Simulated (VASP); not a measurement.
## Ge: single point with r2SCAN

The system is Ge.

```
Ge
1.0
     3.76005    0.00000    0.00000
    -1.88002    3.25630    0.00000
     0.00000    0.00000    7.45607
Ge
4
Cartesian
  1.8800 1.0854 0.4696
  0.0000 2.1709 4.1976
  1.8800 1.0854 3.2584
  0.0000 2.1709 6.9865
```

This isn't the form of Ge at room conditions, which is diamond.

This cell differs from its parent crystal: ratio of the length along z to the lengths across it x 1.2, volume and fractional coordinates fixed.

| Item | Value |
| --- | --- |
| Program | VASP 6.6.1 |
| Task | single point |
| Functional | r2SCAN |
| Potentials or basis | VASP PAW PBE potentials, release 64 (Ge_d) |
| Cutoff | 520 eV |
| k mesh | 12 × 12 × 6 |
| Occupations | gaussian, width 0.03 eV |
| Spin | no spin polarisation |

| Quantity | Value |
| --- | --- |
| Pressure | 3.9 GPa |
| Largest force | 0.828 eV/Å |
| Band gap on the k mesh | zero (bands 28 and 29 overlap by 0.72 eV) |

Forces in eV/Å, atoms in the order of the input:
```
Ge   0.000  0.000  0.828
Ge   0.000  0.000  0.828
Ge   0.000  0.000 -0.828
Ge   0.000  0.000 -0.828
```

Stress tensor (GPa, compression positive):
```
 11.80   0.00   0.00
  0.00  11.80   0.00
  0.00   0.00 -12.05
```

Levels at points of the mesh, in eV from the Fermi level:
```
           k point  band 25  band 26  band 27  band 28  band 29  band 30  band 31  band 32
(0.00, 0.00, 0.00)    -0.50    -0.38    -0.38     0.49     0.49     2.34     3.37     3.69
(0.50, 0.00, 0.00)    -4.24    -2.42    -2.41    -1.54     1.02     1.80     3.45     3.52
(0.00, 0.00, 0.50)     0.00     0.00     0.00     0.00     2.75     2.75     4.39     4.39
(0.50, 0.00, 0.50)    -2.82    -2.82    -2.03    -2.03     0.46     0.46     2.62     2.62
```

It took 8.3 min on 1 thread of AMD EPYC 9R45 96-Core Processor (Zen 5) (shared host), peak memory 0.29 GiB.

Caveat: the stress differs along the axes, from -12 to 12 GPa; semilocal functionals underestimate gaps, and a narrow one can read as zero; the PAW data sets were made with another functional, which shifts forces and pressure a little.
